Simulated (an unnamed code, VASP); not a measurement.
# GaN: VASP beside the unnamed code

```
Ga N
1.0
     3.30003    0.00000    0.00000
    -1.65002    2.85791    0.00000
     0.00000    0.00000    4.75588
Ga N
2 2
Direct
  0.33333 0.66667 0.25000
  0.66667 0.33333 0.75000
  0.66667 0.33333 0.25000
  0.33333 0.66667 0.75000
```

Alike in both runs: task single point; functional HSE06; k mesh 6 × 6 × 2; no spin polarisation.

|  | VASP | unnamed code |
| --- | --- | --- |
| version | VASP 6.6.1 | unnamed code |
| potentials or method | VASP PAW PBE potentials, release 64 (Ga_d, N) | plane waves, PAW |
| plane-wave cutoff (eV) | 520 | 420 |
| occupations | gaussian, width 0.01 eV | fixed |
| valence electrons in the cell | 36 | 36 |

```tsv
	VASP	unnamed code	unnamed code less VASP
gap on the k mesh at the Fermi level (eV)	2.69	2.68	-0.016
pressure (GPa)	-0.3	-0.2	+0.13
traceless stress, the component that is largest in VASP (GPa)	0.59	0.26	-0.332
```

The unnamed code's warnings: stress exchange threshold loose, stress scf threshold loose.

The k mesh is coarse, so the values compare programs but aren't converged.

Time and hardware:

- unnamed code: 14 s of wall time on 4 threads of an Arm Neoverse N1, started by `dft run input.yaml --threads 4 --pin off --max-ram 3686MiB --backend cpu --events-out ev --progress --plain --runs-dir out`.

Each time is that of a single run on a host shared with other jobs, which can slow it. A time includes anything else that the run computed. The unnamed code was a development build.
